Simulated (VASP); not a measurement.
Write the native input for VASP 6.6.1 that does the following.

```yaml
Task: single point
Functional: PBE
Dispersion: D3(BJ)
Potentials_or_basis: VASP PAW PBE potentials, release 64 (Sc_sv, Pt, C, H)
Cutoff: 520 eV
k_mesh: 3 × 3 × 1
Occupations: fermi-dirac, width 0.1 eV
Spin: no spin polarisation
Dipole_correction: no
Further_INCAR_settings: LREAL = Auto; ALGO = Normal; EDIFF = 1e-06; NBANDS = 104
```

The structure of Sc8H4Pt8C lies in POSCAR:

```
Sc8H4Pt8C
1.0
    6.5400000000      0.0000000000      0.0000000000
    0.0000000000      6.5400000000      0.0000000000
    0.0000000000      0.0000000000     17.9050000000
Sc Pt C H
8 8 1 4
Direct
    0.2375382263      0.2485474006      0.1279642558
    0.2794189602      0.2268195719      0.3161407428
    0.2102599388      0.7088073394      0.1326500977
    0.2453516820      0.7315443425      0.3183300754
    0.7497706422      0.2332262997      0.1512705948
    0.7801834862      0.2707033639      0.3318626082
    0.7043577982      0.7492966361      0.1299916225
    0.7278287462      0.7783333333      0.3164088244
    0.0000000000      0.0000000000      0.0558503211
   -0.0160550459      0.0006727829      0.2482881877
    0.0000000000      0.5000000000      0.0558503211
   -0.0721712538      0.5035321101      0.2424183189
    0.5000000000      0.0000000000      0.0558503211
    0.4901376147     -0.0105963303      0.2376877967
    0.5000000000      0.5000000000      0.0558503211
    0.5164067278      0.4741896024      0.2462496509
    0.2370795107      0.0255198777      0.4975258308
    0.1219571865      0.0413761468      0.5496565205
    0.1829204893     -0.0506269113      0.4489248813
    0.2615596330      0.1971253823      0.4808265848
    0.3781957187     -0.0712844037      0.5243451550
```

The input as run:

INCAR

```
PREC     = Accurate       # precision mode
ENCUT    = 520            # plane-wave cutoff, eV
EDIFF    = 1E-6           # SCF threshold, eV
ISMEAR   = -1             # smearing method
SIGMA    = 0.1            # smearing width, eV
LREAL    = Auto         
LASPH    = T              # aspherical terms in the spheres
NELM     = 80             # most SCF steps
ALGO     = Normal         # electronic algorithm
ISIF     = 2              # what is computed and relaxed
LWAVE    = F              # write WAVECAR
LCHARG   = F              # write CHGCAR
GGA      = PE             # functional
IVDW     = 12             # dispersion correction
NBANDS   = 104            # bands
```

KPOINTS

```
regular mesh
0
Gamma
  3 3 1
```

Potentials or basis: VASP PAW PBE potentials, release 64 (Sc_sv, Pt, C, H).

The run is started by

```bash
$ cat potpaw_PBE.64/Sc_sv/POTCAR potpaw_PBE.64/Pt/POTCAR potpaw_PBE.64/C/POTCAR potpaw_PBE.64/H/POTCAR > POTCAR
$ mpirun -np 1 vasp_std > vasp.out
```

It gave:

- Largest force: 4.179 eV/Å
- Band gap on the k mesh: zero (bands 88 and 89 overlap by 0.12 eV)
- Dispersion energy per atom: -0.305 eV

Caveat: the atoms stand as in a frame of molecular dynamics; there is no dipole correction, which matters where the two faces differ; spin-orbit coupling is left out, which moves the levels of the heavy elements.

Wall time 11 min on 1 thread of Intel(R) Xeon(R) 6975P-C (Granite Rapids) (shared host), peak memory 0.85 GiB.
